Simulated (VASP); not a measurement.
# TiTe (P6/mmm) in VASP: notebook

Runs on TiTe. Level: PBE. Tasks: single point, relaxation of cell and atoms.

Everything below comes from runs of VASP 6.6.1. Logs are shortened: lines on timing, memory, paths and dates and some standing lists are left out, and cuts for length are marked.

## Step 1: The cell of the first run

It takes space group P6/mmm (No. 191, hexagonal). Conventional cell: a = 5.225 Å, b = 5.225 Å, c = 4.719 Å, α = 90.00°, β = 90.00°, γ = 120.00°. Within 2.7 Å of Ti (site symmetry 6mm) lie 1 Ti at 2.01 Å. Te (site symmetry -6m2) has 3 Te at 3.02 Å and 6 Ti at 3.18 Å within 4.0 Å.

## Step 2: Single point, PBE

Contents of INCAR:

```
  PREC = Accurate
  ENCUT = 520
  EDIFF = 1E-6
  ISMEAR = 0
  SIGMA = 0.1
  LREAL = False
  LASPH = True
  NELM = 100
  ALGO = Normal
  ISIF = 2
  LWAVE = False
  LCHARG = False
  GGA = PE
  NBANDS = 26
```

Contents of KPOINTS:

```
regular mesh
0
Gamma
  12 12 10
```

Contents of POSCAR:

```
TiTe
1.0
    5.2250194757      0.0000000000      0.0000000000
   -2.6125097378      4.5249996013      0.0000000000
    0.0000000000      0.0000000000      4.7189912091
Ti Te
2 2
Direct
    0.0000000000      0.0000000000      0.2872371594
    0.0000000000      0.0000000000      0.7127628406
    0.3333333333      0.6666666667      0.5000000000
    0.6666666667      0.3333333333      0.5000000000
```

Potentials or basis: VASP PAW PBE potentials, release 64 (Ti_sv, Te).

Run with:

```
$ cat potpaw_PBE.64/Ti_sv/POTCAR potpaw_PBE.64/Te/POTCAR > POTCAR
$ mpirun -np 1 vasp_std > vasp.out
```

OUTCAR:

```text
PREC = Accurate
   ENCUT = 520
   EDIFF = 1E-6
   ISMEAR = 0
   LREAL = False
   LASPH = True
   NELM = 100
   ISIF = 2
   GGA = PE

 ion  position               nearest neighbor table
   1  0.000  0.000  0.287-   2 2.01   2 2.71   4 3.18   3 3.18   4 3.18   3 3.18   4 3.18   3 3.18

   2  0.000  0.000  0.713-   1 2.01   1 2.71   3 3.18   4 3.18   4 3.18   3 3.18   4 3.18   3 3.18

   3  0.333  0.667  0.500-   4 3.02   4 3.02   4 3.02   1 3.18   2 3.18   2 3.18   1 3.18   2 3.18
                             1 3.18
   4  0.667  0.333  0.500-   3 3.02   3 3.02   3 3.02   1 3.18   2 3.18   1 3.18   2 3.18   1 3.18
                             2 3.18

  LATTYP: Found a hexagonal cell.
 ALAT       =     5.2250194757
 C/A-ratio  =     0.9031528458

  Lattice vectors:

 A1 = (   5.2250194757,   0.0000000000,   0.0000000000)
 A2 = (  -2.6125097378,   4.5249996013,   0.0000000000)
 A3 = (   0.0000000000,   0.0000000000,   4.7189912091)

Analysis of symmetry for initial positions (statically):
=====================================================================
 Subroutine PRICEL returns:
 Original cell was already a primitive cell.

 Routine SETGRP: Setting up the symmetry group for a
 hexagonal supercell.

 Subroutine GETGRP returns: Found 24 space group operations
 (whereof 24 operations were pure point group operations)
 out of a pool of 24 trial point group operations.

The static configuration has the point symmetry D_6h.

Analysis of symmetry for dynamics (positions and initial velocities):
=====================================================================
 Subroutine PRICEL returns:
 Original cell was already a primitive cell.

 Routine SETGRP: Setting up the symmetry group for a
 hexagonal supercell.

 Subroutine GETGRP returns: Found 24 space group operations
 (whereof 24 operations were pure point group operations)
 out of a pool of 24 trial point group operations.

The dynamic configuration has the point symmetry D_6h.

 Subroutine INISYM returns: Found 24 space group operations
 (whereof 24 operations are pure point group operations),
 and found     1 'primitive' translations

----------------------------------------------------------------------------------------

                                     Primitive cell

  volume of cell :     111.5721

  direct lattice vectors                    reciprocal lattice vectors
     5.225019476  0.000000000  0.000000000     0.191386846  0.110497247  0.000000000
    -2.612509738  4.524999601  0.000000000     0.000000000  0.220994495  0.000000000
     0.000000000  0.000000000  4.718991209     0.000000000  0.000000000  0.211909698

  length of vectors
     5.225019476  5.225019476  4.718991209     0.220994495  0.220994495  0.211909698

  position of ions in fractional coordinates (direct lattice)
     0.000000000  0.000000000  0.287237159
     0.000000000  0.000000000  0.712762841
     0.333333333  0.666666667  0.500000000
     0.666666667  0.333333333  0.500000000

  ion indices of the primitive-cell ions
   primitive index   ion index
                 1           1
                 2           2
                 3           3
                 4           4

----------------------------------------------------------------------------------------

 KPOINTS: regular mesh

Automatic generation of k-mesh.
 Grid dimensions read from file:
 generate k-points for:   12   12   10

 Generating k-lattice:

  Cartesian coordinates                     Fractional coordinates (reciprocal lattice)
     0.015948904  0.009208104  0.000000000     0.083333333 -0.000000000  0.000000000
     0.000000000  0.018416208  0.000000000     0.000000000  0.083333333  0.000000000
     0.000000000  0.000000000  0.021190970     0.000000000  0.000000000  0.100000000

  Length of vectors
     0.018416208  0.018416208  0.021190970

  Shift w.r.t. Gamma in fractional coordinates (k-lattice)
     0.000000000  0.000000000  0.000000000

 Subroutine IBZKPT returns following result:
 ===========================================

 Found    114 irreducible k-points:

 Following reciprocal coordinates:
            Coordinates               Weight
  0.000000  0.000000  0.000000      1.000000
  0.083333  0.000000  0.000000      6.000000
  0.166667  0.000000  0.000000      6.000000
  0.250000  0.000000  0.000000      6.000000
  0.333333 -0.000000  0.000000      6.000000
  0.416667  0.000000  0.000000      6.000000
[... 16 lines left out ...]
  0.250000  0.000000  0.100000     12.000000
  0.333333 -0.000000  0.100000     12.000000
 [... further k-points ...]
   k-points           NKPTS =    114   k-points in BZ     NKDIM =    114   number of bands    NBANDS=     26
   number of dos      NEDOS =    301   number of ions     NIONS =      4
   total plane-waves  NPLWV =  57600
   dimension x,y,z NGX =    40 NGY =   40 NGZ =   36
   dimension x,y,z NGXF=    80 NGYF=   80 NGZF=   72
   ions per type =               2   2
   NGX,Y,Z   is equivalent  to a cutoff of  12.73, 12.73, 12.68 a.u.
   NGXF,Y,Z  is equivalent  to a cutoff of  25.45, 25.45, 25.36 a.u.
 SYSTEM =  unknown system
   PREC   = accura    normal or accurate (medium, high low for compatibility)
   ISTART =      0    job   : 0-new  1-cont  2-samecut
   ICHARG =      2    charge: 1-file 2-atom 10-const
   ISPIN  =      1    spin polarized calculation?
   LNONCOLLINEAR =      F non collinear calculations
   LSORBIT =      F    spin-orbit coupling
   LASPH  =      T    aspherical Exc in radial PAW
   ENCUT  =  520.0 eV  38.22 Ry    6.18 a.u.   9.72  9.72  8.77*2*pi/ulx,y,z
   NELM   =    100;   NELMIN=  2; NELMDL= -5     # of ELM steps
   EDIFF  = 0.1E-05   stopping-criterion for ELM
   LREAL  =      F    real-space projection
   EDIFFG = 0.1E-04   stopping-criterion for IOM
   NSW    =      0    number of steps for IOM
   IBRION =     -1    ionic relax: 0-MD 1-quasi-New 2-CG
   NFREE  =      0    steps in history (QN), initial steepest desc. (CG)
   ISIF   =      2    stress and relaxation
   ISYM   =      2    0-nonsym 1-usesym 2-fastsym
   POTIM  = 0.5000    time-step for ionic-motion
   TEBEG  =    0.0;   TEEND  =   0.0 temperature during run
   PSTRESS=    0.0 pullay stress
   NELECT =      36.0000    total number of electrons
   NUPDOWN=      -1.0000    fix difference up-down
   EMIN   =  10.00;   EMAX   =-10.00  energy-range for DOS
   EFERMI =   0.00;   METHOD = LEGACY
   ISMEAR =     0;   SIGMA  =   0.10  broadening in eV -4-tet -1-fermi 0-gaus
   EFERMI_NEDOS =   21; number of points for ismear=-14 and -15
   IALGO  =     38    algorithm
   IMIX   =      4    mixing-type and parameters
     AMIX     =   0.40;   BMIX     =  1.00
     AMIX_MAG =   1.60;   BMIX_MAG =  1.00
  volume/ion in A,a.u.               =      27.89       188.23
  Fermi-wavevector in a.u.,A,eV,Ry     =   1.122855  2.121889 17.154280  1.260804
  Thomas-Fermi vector in A             =   2.259518
   LORBIT       =      0    0 simple, 1 ext, 2 COOP (PROOUT), +10 PAW based schemes
   GGA     = PE    functional components
   LHFCALC =     F    Hartree Fock is set to
   AEXX    =    0.0000 exact exchange contribution
   IVDW    =     0    specifies the selected vdW correction
   LEPSILON=     F    determine dielectric tensor
   LRPA    =     F    only Hartree local field effects (RPA)
 non-spin polarized calculation
 Gauss-broadening in eV      SIGMA  =   0.10
  energy-cutoff  :      520.00
  volume of cell :      111.57
 maximum number of plane-waves:      3042
 NGX is ok and might be reduce to    40
   NGX = 19   NGY = 19   NGZ = 17

 number of electron      36.0000004 magnetization

 Free energy of the ion-electron system (eV)
  ---------------------------------------------------
  ext. energy  EPLUGINS =         0.00000000
  ---------------------------------------------------
  free energy    TOTEN  =       -20.24441780 eV

  energy without entropy =      -20.22762741  energy(sigma->0) =      -20.23602260

 E-fermi :   6.1903     XC(G=0):  -9.3519

 val. band max:        6.1883706392   @ k =   0.3333   0.2500   0.5000
 cond. band min:       6.1982006407   @ k =   0.2500   0.2500   0.0000
 fundamental gap:      0.0098300015
 Fermi energy:         6.1902563776

 k-point     1 :       0.0000    0.0000    0.0000
  band No.  band energies     occupation
      1     -50.8024      2.00000
      2     -49.9874      2.00000
      3     -28.1394      2.00000
      4     -27.0585      2.00000
      5     -27.0585      2.00000
      6     -26.5434      2.00000
[... 18 lines left out ...]
     25       9.2396      0.00000
     26      10.3683      0.00000

 k-point     2 :       0.0833    0.0000    0.0000
  band No.  band energies     occupation
      1     -50.8024      2.00000
      2     -49.9874      2.00000
      3     -28.1394      2.00000
      4     -27.0586      2.00000
      5     -27.0585      2.00000
      6     -26.5434      2.00000
[... 18 lines left out ...]
     25       9.4815      0.00000
     26      10.3573      0.00000

 k-point     3 :       0.1667    0.0000    0.0000
  band No.  band energies     occupation
      1     -50.8024      2.00000
      2     -49.9874      2.00000
      3     -28.1394      2.00000
      4     -27.0589      2.00000
      5     -27.0586      2.00000
      6     -26.5435      2.00000
[... 18 lines left out ...]
     25      10.1339      0.00000
     26      10.1431      0.00000

 k-point     4 :       0.2500    0.0000    0.0000
  band No.  band energies     occupation
      1     -50.8024      2.00000
      2     -49.9874      2.00000
      3     -28.1393      2.00000
      4     -27.0594      2.00000
      5     -27.0587      2.00000
      6     -26.5436      2.00000
[... 18 lines left out ...]
     25       9.7352      0.00000
     26      10.3812      0.00000
[... 496 lines left out ...]
      1     -50.7989      2.00000
      2     -49.9916      2.00000
      3     -28.1143      2.00000
      4     -27.0558      2.00000
      5     -27.0555      2.00000
      6     -26.5469      2.00000
[... 18 lines left out ...]
     25       9.8338      0.00000
     26      10.1484      0.00000

 k-point    23 :       0.2500    0.0000    0.1000
  band No.  band energies     occupation
      1     -50.7989      2.00000
      2     -49.9916      2.00000
      3     -28.1142      2.00000
      4     -27.0563      2.00000
      5     -27.0556      2.00000
      6     -26.5470      2.00000
[... 18 lines left out ...]
     25       9.5292      0.00000
     26      10.1333      0.00000

 k-point    24 :       0.3333   -0.0000    0.1000
  band No.  band energies     occupation
      1     -50.7989      2.00000
      2     -49.9916      2.00000
      3     -28.1142      2.00000
      4     -27.0567      2.00000
      5     -27.0557      2.00000
      6     -26.5472      2.00000
[... 18 lines left out ...]
     25       9.3053      0.00000
     26      10.0253      0.00000

 [... further k-points ...]
[... 5 lines left out ...]
  --------------------------------------------------------------------------------------
  -------------------------------------------------------------------------------------
  Total       -0.0059768     -0.0059768      0.7938377     -0.0000000     -0.0000000     -0.0000000
  in kB       -0.0858274     -0.0858274     11.3995228     -0.0000000     -0.0000000     -0.0000000
  external PRESSURE =       3.7426227 kB  Pullay stress =       0.0000000 kB

 VOLUME and BASIS-vectors are now :
 -----------------------------------------------------------------------------
  energy-cutoff  :      520.00
  volume of cell :      111.57
      direct lattice vectors                 reciprocal lattice vectors
     5.225019476  0.000000000  0.000000000     0.191386846  0.110497247  0.000000000
    -2.612509738  4.524999601  0.000000000     0.000000000  0.220994495  0.000000000
     0.000000000  0.000000000  4.718991209     0.000000000  0.000000000  0.211909698

 POSITION                                       TOTAL-FORCE (eV/Angst)
 -----------------------------------------------------------------------------------
      0.00000      0.00000      1.35547         0.000000      0.000000     -0.436521
      0.00000      0.00000      3.36352        -0.000000      0.000000      0.436521
     -0.00000      3.01667      2.35950         0.000000     -0.000000      0.000000
      2.61251      1.50833      2.35950        -0.000000      0.000000      0.000000
 -----------------------------------------------------------------------------------
    total drift:                                0.000000     -0.000000      0.000000

  FREE ENERGIE OF THE ION-ELECTRON SYSTEM (eV)
  ---------------------------------------------------
  free  energy   TOTEN  =       -20.2444177988 eV

  energy  without entropy=      -20.2276274054  energy(sigma->0) =      -20.23602260
```

Wall time 2.1 min (1 thread of Intel Xeon 6975P-C (Granite Rapids), shared host); peak memory 0.43 GiB.

What came out:

| Item | Value |
| --- | --- |
| Free energy | -20.2444 eV |
| Pressure | 0.4 GPa |
| Largest force | 0.437 eV/Å |
| Band gap on the k mesh | zero (band 18 reaches 7.12 eV, above the bottom of band 19 at 5.50 eV) |

Forces in eV/Å, atoms in the order of the input:
```
Ti   0.000  0.000 -0.437
Ti   0.000  0.000  0.437
Te   0.000  0.000  0.000
Te   0.000  0.000  0.000
```

Levels at points of the mesh, in eV from the Fermi level:
```csv
k point,band 14,band 15,band 16,band 17,band 18,band 19,band 20,band 21,band 22,band 23
"(0.00, 0.00, 0.00)",-2.62,-2.62,-1.73,-0.24,-0.24,0.25,0.43,1.54,1.54,1.70
"(0.50, 0.00, 0.00)",-1.65,-1.55,-1.52,-1.23,-1.11,0.24,0.62,1.82,2.09,2.11
"(0.00, 0.00, 0.50)",-2.51,-2.51,-0.58,0.80,0.89,0.89,1.31,1.31,1.53,1.53
"(0.50, 0.00, 0.50)",-2.86,-1.02,-0.64,0.02,0.48,0.79,0.88,0.97,1.08,1.43
```

Caveat: spin-orbit coupling is left out, which moves the levels of the heavy elements.

## Step 3: Relaxation of cell and atoms, PBE

This run uses another cell than the first one, of 27.73 Å³/atom, 0.994 times its volume.

Contents of INCAR:

```
  PREC = Accurate
  ENCUT = 600
  EDIFF = 1E-7
  ISMEAR = 0
  SIGMA = 0.1
  LREAL = False
  LASPH = True
  NELM = 100
  ALGO = Normal
  ISIF = 3
  LWAVE = False
  LCHARG = False
  GGA = PE
  IBRION = 2
  NSW = 100
  EDIFFG = -0.01
```

KPOINTS is that of step 2.

Contents of POSCAR:

```
TiTe
1.0
    5.2277732567      0.0000000000      0.0000000000
   -2.6138866283      4.5273844455      0.0000000000
    0.0000000000      0.0000000000      4.6859893456
Ti Te
2 2
Direct
    0.0000000000      0.0000000000      0.2846094644
    0.0000000000      0.0000000000      0.7153905356
    0.3333333333      0.6666666667      0.5000000000
    0.6666666667      0.3333333333      0.5000000000
```

Potentials or basis: VASP PAW PBE potentials, release 64 (Ti_sv, Te).

Run with:

```
$ cat potpaw_PBE.64/Ti_sv/POTCAR potpaw_PBE.64/Te/POTCAR > POTCAR
$ mpirun -np 1 vasp_std > vasp.out
```

OUTCAR:

```text
PREC = Accurate
   ENCUT = 600
   EDIFF = 1E-7
   ISMEAR = 0
   LREAL = False
   LASPH = True
   NELM = 100
   ISIF = 3
   GGA = PE
   IBRION = 2
   NSW = 100
   EDIFFG = -0.01

 ion  position               nearest neighbor table
   1  0.000  0.000  0.285-   2 2.02   2 2.67   4 3.18   3 3.18   3 3.18   4 3.18   4 3.18   3 3.18

   2  0.000  0.000  0.715-   1 2.02   1 2.67   3 3.18   4 3.18   3 3.18   4 3.18   4 3.18   3 3.18

   3  0.333  0.667  0.500-   4 3.02   4 3.02   4 3.02   1 3.18   2 3.18   2 3.18   1 3.18   2 3.18
                             1 3.18
   4  0.667  0.333  0.500-   3 3.02   3 3.02   3 3.02   1 3.18   2 3.18   1 3.18   2 3.18   1 3.18
                             2 3.18

  LATTYP: Found a hexagonal cell.
 ALAT       =     5.2277732567
[... 453 lines left out ...]

 number of electron      36.0000004 magnetization

 Free energy of the ion-electron system (eV)
  ---------------------------------------------------
  ext. energy  EPLUGINS =         0.00000000
  ---------------------------------------------------
  free energy    TOTEN  =       -20.25121518 eV

  energy without entropy =      -20.23330391  energy(sigma->0) =      -20.24225955

 E-fermi :   6.2290     XC(G=0):  -9.3656

 val. band max:        6.2289139683   @ k =   0.4167   0.1667   0.4000
 cond. band min:       6.2326990303   @ k =   0.4167   0.1667   0.5000
 fundamental gap:      0.0037850620
 Fermi energy:         6.2290126849

 k-point     1 :       0.0000    0.0000    0.0000
  band No.  band energies     occupation
      1     -50.7875      2.00000
      2     -50.0647      2.00000
      3     -28.0554      2.00000
      4     -27.0668      2.00000
      5     -27.0668      2.00000
      6     -26.6020      2.00000
[... 589 lines left out ...]
     21       7.8300      0.00000
     22       8.2725      0.00000

 [... further k-points ...]
[... 5 lines left out ...]
  --------------------------------------------------------------------------------------
  -------------------------------------------------------------------------------------
  Total        0.0177981      0.0177981     -0.0016133      0.0000000     -0.0000000      0.0000000
  in kB        0.2557751      0.2557751     -0.0231853      0.0000000     -0.0000000      0.0000000
  external PRESSURE =       0.1627883 kB  Pullay stress =       0.0000000 kB
[... 19 lines left out ...]
  FREE ENERGIE OF THE ION-ELECTRON SYSTEM (eV)
  ---------------------------------------------------
  free  energy   TOTEN  =       -20.2512151781 eV

  energy  without entropy=      -20.2333039148  energy(sigma->0) =      -20.24225955

 reached required accuracy - stopping structural energy minimisation
```

CONTCAR:

```text
TiTe
   1.00000000000000
     5.2231369439070869   -0.0000000000000512   -0.0000000000000000
    -2.6115684719036314    4.5233692808415435   -0.0000000000000000
    -0.0000000000000000    0.0000000000000000    4.7188130397427068
  Ti              Te
     2     2
Direct
     0.0000000000000000    0.0000000000000000    0.2837231221212780
     1.0000000000000000    0.0000000000000000    0.7162768778787220
     0.3333333332999970    0.6666666667000030    0.5000000000000000
     0.6666666667000030    0.3333333332999970    0.5000000000000000

  0.00000000E+00  0.00000000E+00  0.00000000E+00
  0.00000000E+00  0.00000000E+00  0.00000000E+00
  0.00000000E+00  0.00000000E+00  0.00000000E+00
  0.00000000E+00  0.00000000E+00  0.00000000E+00
```

It took 13 min on 1 thread of Intel Xeon 6975P-C (Granite Rapids), shared host; peak memory 0.5 GiB.

Results:

| Item | Value |
| --- | --- |
| Free energy | -20.2512 eV |
| Relaxed volume | 27.87 Å³/atom |
| Relaxed cell | a = 5.223 Å, b = 5.223 Å, c = 4.719 Å, α = 90.00°, β = 90.00°, γ = 120.00° |
| Space group after relaxing (to 0.05 Å) | P6/mmm (No. 191) |
| Energy gained by relaxing | 1.0 meV/atom |
| Ionic steps | 8 |
| Pressure after relaxing | 0.0 GPa |
| Band gap on the k mesh | zero (band 18 reaches 7.06 eV, above the bottom of band 19 at 5.54 eV) |

Forces in eV/Å, atoms in the order of the input:
```
Ti   0.000  0.000  0.002
Ti   0.000  0.000 -0.002
Te   0.000  0.000  0.000
Te   0.000  0.000  0.000
```

The path:
| step | energy change (eV) | largest force (eV/Å) | pressure (GPa) | volume (Å³) |
| --- | --- | --- | --- | --- |
| 1 | 0.0000 | 0.2633 | 0.31 | 110.91 |
| 2 | -0.0011 | 0.2306 | -0.23 | 111.76 |
| 3 | -0.0038 | 0.0242 | 0.00 | 111.36 |
| 4 | -0.0038 | 0.0193 | 0.00 | 111.35 |
| 5 | -0.0038 | 0.0117 | 0.03 | 111.35 |
| 6 | -0.0038 | 0.0056 | 0.06 | 111.35 |
| 7 | -0.0038 | 0.0033 | 0.06 | 111.35 |
| 8 | -0.0039 | 0.0022 | 0.02 | 111.49 |

Final structure:
```cif
data_structure
_symmetry_space_group_name_H-M 'P 1'
_symmetry_Int_Tables_number 1
_cell_length_a 5.2231
_cell_length_b 5.2231
_cell_length_c 4.7188
_cell_angle_alpha 90.000
_cell_angle_beta 90.000
_cell_angle_gamma 120.000
_cell_volume 111.49
loop_
_atom_site_label
_atom_site_type_symbol
_atom_site_fract_x
_atom_site_fract_y
_atom_site_fract_z
_atom_site_occupancy
Ti1 Ti 0.00000 0.00000 0.28372 1
Ti2 Ti 0.00000 0.00000 0.71628 1
Te1 Te 0.33333 0.66667 0.50000 1
Te2 Te 0.66667 0.33333 0.50000 1
```

Levels at points of the mesh, in eV from the Fermi level:
```csv
k point,band 15,band 16,band 17,band 18,band 19,band 20,band 21,band 22
"(0.00, 0.00, 0.00)",-2.64,-1.81,-0.25,-0.25,0.23,0.38,1.45,1.45
"(0.50, 0.00, 0.00)",-1.62,-1.54,-1.23,-1.11,0.23,0.59,1.73,2.00
"(0.00, 0.00, 0.50)",-2.53,-0.61,0.79,0.80,0.80,1.38,1.39,1.39
"(0.50, 0.00, 0.50)",-1.01,-0.62,0.08,0.43,0.81,0.87,0.91,0.97
```

Caveat: spin-orbit coupling is left out, which moves the levels of the heavy elements.
